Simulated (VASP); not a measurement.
# Cs2PrI2Br4 (I4/mmm) in VASP: single point with r2SCAN

Aim: the single point of Cs2PrI2Br4 with r2SCAN.

Everything below comes from runs of VASP 6.6.1. Logs are shortened: lines on timing, memory, paths and dates and some standing lists are left out, and cuts for length are marked.

**1. The cell of the first run**

Symmetry: I4/mmm, No. 139, tetragonal system. Conventional cell: a = 8.718 Å, b = 8.718 Å, c = 9.330 Å, α = 90.00°, β = 90.00°, γ = 90.00°. Within 3.3 Å of Pr (site symmetry 4/mmm) lie 4 Br at 2.51 Å and 2 I at 3.25 Å. Within 3.7 Å of I (site symmetry 4mm) lie 1 I at 2.83 Å and 1 Pr at 3.25 Å. Cs (site symmetry -4m2) has 8 Br at 3.91 Å and 4 I at 4.45 Å and 2 Cs at 4.67 Å and 4 Pr at 4.94 Å within 5.1 Å. Within 3.3 Å of Br (site symmetry m2m) lie 1 Pr at 2.51 Å.

**2. Single point, r2SCAN**

The input, POSCAR:

```
Cs2PrI2Br4
1.0
   -4.3591720000      4.3591720000      4.6650480000
    4.3591720000     -4.3591720000      4.6650480000
    4.3591720000      4.3591720000     -4.6650480000
Pr I Cs Br
1 2 2 4
Direct
    0.0000000000      0.0000000000      0.0000000000
    0.3481500000      0.3481500000      0.0000000000
    0.6518500000      0.6518500000      0.0000000000
    0.7500000000      0.2500000000      0.5000000000
    0.2500000000      0.7500000000      0.5000000000
    0.2035600000      0.2035600000      0.4071200000
    0.2035600000      0.7964400000      0.0000000000
    0.7964400000      0.7964400000      0.5928800000
    0.7964400000      0.2035600000      0.0000000000
```

The input, INCAR.step1:

```
SYSTEM = Cs2PrI2Br4
  PREC = Accurate
  ENCUT = 520
  ISMEAR = 0
  SIGMA = 0.1027
  LREAL = .False.
  LASPH = .True.
  NELM = 100
  NBANDS = 46
  GGA = PE
  ALGO = Normal
  EDIFF = 1E-4
  LWAVE = .True.
  LCHARG = .False.
```

The input, INCAR.step2:

```
SYSTEM = Cs2PrI2Br4
  PREC = Accurate
  ENCUT = 520
  EDIFF = 1E-6
  ISMEAR = 0
  SIGMA = 0.1027
  LREAL = .False.
  LASPH = .True.
  NELM = 100
  ALGO = Normal
  ISIF = 2
  LWAVE = .False.
  LCHARG = .True.
  METAGGA = R2SCAN
  LMIXTAU = .True.
  LELF = .True.
  LVHAR = .True.
  NBANDS = 46
  ISTART = 1
```

The input, KPOINTS:

```
Automatic mesh
0
Gamma
  3 3 3
  0.5 0.5 0.5
```

Potentials or basis: VASP PAW PBE potentials, release 64 (Pr, I, Cs_sv, Br).

Started as:

```sh
cat potpaw_PBE.64/Pr/POTCAR potpaw_PBE.64/I/POTCAR potpaw_PBE.64/Cs_sv/POTCAR potpaw_PBE.64/Br/POTCAR > POTCAR
cp INCAR.step1 INCAR
mpirun -np 1 vasp_std > vasp.out
cp INCAR.step2 INCAR
mpirun -np 1 vasp_std > vasp.out
```

OUTCAR:

```text
SYSTEM = Cs2PrI2Br4
   PREC = Accurate
   ENCUT = 520
   EDIFF = 1E-6
   ISMEAR = 0
   LREAL = .False.
   LASPH = .True.
   NELM = 100
   ISIF = 2
   METAGGA = R2SCAN
   ISTART = 1

 ion  position               nearest neighbor table
   1  0.000  0.000  0.000-   6 2.51   8 2.51   7 2.51   9 2.51   2 3.25   3 3.25
   2  0.348  0.348  0.000-   3 2.83   1 3.25
   3  0.652  0.652  0.000-   2 2.83   1 3.25
   4  0.750  0.250  0.500-
   5  0.250  0.750  0.500-
   6  0.204  0.204  0.407-   1 2.51
   7  0.204  0.796  0.000-   1 2.51
   8  0.796  0.796  0.593-   1 2.51
   9  0.796  0.204  0.000-   1 2.51

  LATTYP: Found a body centered tetragonal cell.
 ALAT       =     8.7183440000
 C/A-ratio  =     1.0701683714

  Lattice vectors:

 A1 = (  -4.3591720000,   4.3591720000,   4.6650480000)
 A2 = (   4.3591720000,  -4.3591720000,   4.6650480000)
 A3 = (   4.3591720000,   4.3591720000,  -4.6650480000)

Analysis of symmetry for initial positions (statically):
=====================================================================
 Subroutine PRICEL returns:
 Original cell was already a primitive cell.

 Routine SETGRP: Setting up the symmetry group for a
 body centered tetragonal supercell.

 Subroutine GETGRP returns: Found 16 space group operations
 (whereof 16 operations were pure point group operations)
 out of a pool of 16 trial point group operations.

The static configuration has the point symmetry D_4h.

Analysis of symmetry for dynamics (positions and initial velocities):
=====================================================================
 Subroutine PRICEL returns:
 Original cell was already a primitive cell.

 Routine SETGRP: Setting up the symmetry group for a
 body centered tetragonal supercell.

 Subroutine GETGRP returns: Found 16 space group operations
 (whereof 16 operations were pure point group operations)
 out of a pool of 16 trial point group operations.

The dynamic configuration has the point symmetry D_4h.

 Subroutine INISYM returns: Found 16 space group operations
 (whereof 16 operations are pure point group operations),
 and found     1 'primitive' translations

----------------------------------------------------------------------------------------

                                     Primitive cell

  volume of cell :     354.5881

[... 88 lines left out ...]
   NFREE  =      0    steps in history (QN), initial steepest desc. (CG)
   ISIF   =      2    stress and relaxation
   ISYM   =      2    0-nonsym 1-usesym 2-fastsym
   POTIM  = 0.5000    time-step for ionic-motion
   TEBEG  =    0.0;   TEEND  =   0.0 temperature during run
   PSTRESS=    0.0 pullay stress
   NELECT =      73.0000    total number of electrons
   NUPDOWN=      -1.0000    fix difference up-down
   EMIN   =  10.00;   EMAX   =-10.00  energy-range for DOS
   EFERMI =   0.00;   METHOD = LEGACY
   ISMEAR =     0;   SIGMA  =   0.10  broadening in eV -4-tet -1-fermi 0-gaus
   EFERMI_NEDOS =   21; number of points for ismear=-14 and -15
   IALGO  =     38    algorithm
   IMIX   =      4    mixing-type and parameters
     AMIX     =   0.40;   BMIX     =  1.00
     AMIX_MAG =   1.60;   BMIX_MAG =  1.00
  volume/ion in A,a.u.               =      39.40       265.88
  Fermi-wavevector in a.u.,A,eV,Ry     =   0.966661  1.826725 12.713752  0.934434
  Thomas-Fermi vector in A             =   2.096482
   LORBIT       =      0    0 simple, 1 ext, 2 COOP (PROOUT), +10 PAW based schemes
   METAGGA = R2SCAN    functional components
   LHFCALC =     F    Hartree Fock is set to
   AEXX    =    0.0000 exact exchange contribution
   IVDW    =     0    specifies the selected vdW correction
   LEPSILON=     F    determine dielectric tensor
   LRPA    =     F    only Hartree local field effects (RPA)
 non-spin polarized calculation
 Gauss-broadening in eV      SIGMA  =   0.10
  energy-cutoff  :      520.00
  volume of cell :      354.59
 maximum number of plane-waves:      9560
 NGX is ok and might be reduce to    60
   NGX = 29   NGY = 29   NGZ = 29

 number of electron      73.0000009 magnetization

 Free energy of the ion-electron system (eV)
  ---------------------------------------------------
  ext. energy  EPLUGINS =         0.00000000
  ---------------------------------------------------
  free energy    TOTEN  =      -195.79288891 eV

  energy without entropy =     -195.73447194  energy(sigma->0) =     -195.76368042

 E-fermi :   2.3142     XC(G=0):  -8.3369

 val. band max:        2.3138588619   @ k =  -0.1667   0.5000   0.1667
 cond. band min:       2.3145532104   @ k =   0.1667   0.1667   0.1667
 fundamental gap:      0.0006943485
 Fermi energy:         2.3141609428

 k-point     1 :       0.1667    0.1667    0.1667
  band No.  band energies     occupation
      1     -34.6531      2.00000
      2     -20.5543      2.00000
      3     -20.5444      2.00000
      4     -17.4970      2.00000
      5     -17.4967      2.00000
      6     -16.0385      2.00000
[... 283 lines left out ...]
     45       6.0876      0.00000
     46       6.0876      0.00000

------------------------ aborting loop because EDIFF is reached ----------------------------------------

  FORCE on cell =-STRESS in cart. coord.  units (eV):
  Direction    XX          YY          ZZ          XY          YZ          ZX
  --------------------------------------------------------------------------------------
  -------------------------------------------------------------------------------------
  Total       16.4085802     16.4085802      7.0556401      0.0000000      0.0000000     -0.0000000
  in kB       74.1408341     74.1408341     31.8803355      0.0000000      0.0000000     -0.0000000
  external PRESSURE =      60.0540012 kB  Pullay stress =       0.0000000 kB

 VOLUME and BASIS-vectors are now :
 -----------------------------------------------------------------------------
  energy-cutoff  :      520.00
  volume of cell :      354.59
      direct lattice vectors                 reciprocal lattice vectors
    -4.359172000  4.359172000  4.665048000     0.000000000  0.114700682  0.107180033
     4.359172000 -4.359172000  4.665048000     0.114700682  0.000000000  0.107180033
     4.359172000  4.359172000 -4.665048000     0.114700682  0.114700682  0.000000000

 POSITION                                       TOTAL-FORCE (eV/Angst)
 -----------------------------------------------------------------------------------
      0.00000      0.00000      0.00000         0.000000      0.000000     -0.000000
      0.00000      0.00000      3.24827         0.000000      0.000000     -3.452467
      0.00000      0.00000      6.08182         0.000000     -0.000000      3.452467
      0.00000      4.35917      2.33252         0.000000     -0.000000     -0.000000
      4.35917      0.00000      2.33252         0.000000      0.000000     -0.000000
      1.77471      1.77471      0.00000         2.346623      2.346623     -0.000000
      2.58447     -2.58447      4.66505        -2.346623      2.346623      0.000000
      2.58447      2.58447      4.66505        -2.346623     -2.346623      0.000000
     -2.58447      2.58447      4.66505         2.346623     -2.346623      0.000000
 -----------------------------------------------------------------------------------
    total drift:                               -0.000000     -0.000000     -0.000000

  FREE ENERGIE OF THE ION-ELECTRON SYSTEM (eV)
  ---------------------------------------------------
  free  energy   TOTEN  =      -195.7928889106 eV

  energy  without entropy=     -195.7344719379  energy(sigma->0) =     -195.76368042
```

OSZICAR.step1:

```text
N       E                     dE             d eps       ncg     rms          rms(c)
DAV:   1     0.858016277726E+03    0.85802E+03   -0.26463E+04   552   0.166E+03
DAV:   2     0.142668512172E+03   -0.71535E+03   -0.67256E+03   746   0.373E+02
DAV:   3    -0.197010874262E+02   -0.16237E+03   -0.15496E+03   928   0.187E+02
[... 13 lines left out ...]
DAV:  83    -0.279941385640E+02   -0.34236E-03   -0.41467E-05   282   0.820E-02    0.599E-01
DAV:  84    -0.279942868558E+02   -0.14829E-03   -0.50727E-05   276   0.960E-02    0.595E-01
DAV:  85    -0.279943960053E+02   -0.10915E-03   -0.28741E-05   284   0.777E-02    0.594E-01
DAV:  86    -0.279942732815E+02    0.12272E-03   -0.18462E-05   276   0.641E-02    0.602E-01
DAV:  87    -0.279942560699E+02    0.17212E-04   -0.90294E-06   276   0.415E-02
   1 F= -.27994256E+02 E0= -.27950647E+02  d E =-.872180E-01
```

Wall time 39 min (1 thread of Intel Xeon Platinum 8259CL at 2.50GHz (Skylake/Cascade Lake), shared host); peak memory 0.63 GiB.

Results:

- Free energy: -195.7929 eV
- Pressure: 6.0 GPa
- Largest force: 3.452 eV/Å
- Band gap on the k mesh: zero (an odd number of electrons rules out a gap without spin polarisation)

Forces on the atoms (eV/Å):
```
Pr   0.000  0.000  0.000
I    0.000  0.000 -3.452
I    0.000  0.000  3.452
Cs   0.000  0.000  0.000
Cs   0.000  0.000  0.000
Br   2.347  2.347  0.000
Br  -2.347  2.347  0.000
Br  -2.347 -2.347  0.000
Br   2.347 -2.347  0.000
```

Caveat: the cell stands under pressure; the PAW data sets were made with another functional, which shifts forces and pressure a little; spin-orbit coupling is left out, which moves the levels of the heavy elements; an odd number of electrons without spin polarisation forces a metal; a magnetic or distorted state may lie lower; the run has no spin polarisation; semilocal functionals describe open f shells poorly, which spoils levels, moments and volumes. Spin polarisation is off, so any magnetic state and its effect on volume and gap are missing.
